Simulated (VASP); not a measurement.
A run of VASP 6.6.1:

INCAR

```
PREC     = Accurate       # precision mode
ENCUT    = 520            # plane-wave cutoff, eV
EDIFF    = 1E-6           # SCF threshold, eV
ISMEAR   = 0              # smearing method
SIGMA    = 0.02           # smearing width, eV
LREAL    = F              # projectors in reciprocal space
LASPH    = T              # aspherical terms in the spheres
NELM     = 120            # most SCF steps
ALGO     = Normal         # electronic algorithm
ISIF     = 2              # what is computed and relaxed
LWAVE    = F              # write WAVECAR
LCHARG   = T              # write CHGCAR
LDIPOL   = T            
IDIPOL   = 3            
DIPOL    = 0.5 0.5 0.500
LELF     = T              # ELF
LVHAR    = T            
LVACPOTAV= T            
NBANDS   = 11             # bands
GGA_COMPAT= F            
NELMDL   = -8
```

KPOINTS

```
regular mesh
0
Gamma
  9 9 1
```

The input POSCAR:

```
MgO
1.0
    3.1240000000      0.0000000000      0.0000000000
   -1.5620000000      2.7054633614      0.0000000000
    0.0000000000      0.0000000000     28.0000000000
Mg O
1 1
Direct
    0.3333333333      0.6666666667      0.5127500000
    0.6666666667      0.3333333333      0.4872500000
```

Potentials or basis: VASP PAW LDA potentials, release 64 (Mg, O).

The run is started by

```bash
$ cat potpaw_LDA.64/Mg/POTCAR potpaw_LDA.64/O/POTCAR > POTCAR
$ mpirun -np 1 vasp_std > vasp.out
```

Hardware: 1 thread of Intel Xeon 8481C, on a shared host.

Task: Estimate the wall time of this run.

Result: It took 51 s on 1 thread of Intel Xeon 8481C (shared host), peak memory 0.26 GiB. Counts: scf iterations 26, k points 12.
